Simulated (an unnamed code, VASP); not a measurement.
# Ta2PbO3 in VASP and in the unnamed code

```xyz
6
Lattice="6.6506 0.0000 0.0000 -3.3253 5.7596 0.0000 0.0000 0.0000 2.9571" Properties=species:S:1:pos:R:3 pbc="T T T"
Ta    0.0000    3.8398    0.0000
Ta    3.3253    1.9199    0.0000
Pb    0.0000    0.0000    0.0000
O     3.3253    0.0000    0.0000
O    -1.6627    2.8798    0.0000
O     1.6627    2.8798    0.0000
```

Alike in both runs: functional PBE; k mesh 6 × 6 × 10; occupations gaussian, width 0.1 eV; no spin polarisation.

The unnamed code relaxed the structure, and its values are those at the end. VASP's run is a single point on that final structure, the one shown.

|  | VASP | unnamed code |
| --- | --- | --- |
| version | VASP 6.6.1 | unnamed code |
| potentials or method | VASP PAW PBE potentials, release 64 (Ta_sv_GW, Pb_d, O) | scalar-relativistic, plane waves, PAW |
| plane-wave cutoff (eV) | 700 | 420 |
| valence electrons in the cell | 58 | 58 |

```tsv
	VASP	unnamed code	unnamed code less VASP
gap on the k mesh at the Fermi level (eV)	none	none	-
pressure (GPa)	0.0	0.0	+0.01
```

A gap of «none» marks a metal or a gap that the smearing closes.

Spin-orbit coupling is off throughout.

Run times:

|  | VASP | unnamed code |
| --- | --- | --- |
| wall time | not given | 179 s |
| run on | 1 core | 1 thread |
| processor | Intel Xeon 6975P-C (Granite Rapids) | Intel Xeon at 2.5 GHz (Skylake/Cascade Lake) |
| launch command | `mpirun -np 1 vasp_std > vasp.out` | `dft run input.yaml --threads 1 --pin off --max-ram 2560MiB --backend cpu --events-out ev --progress --plain --runs-dir out` |

Each time is that of a single run on a shared host, so it is rough. The unnamed code's time covers its whole relaxation, of 7 steps. The unnamed code was a development build.
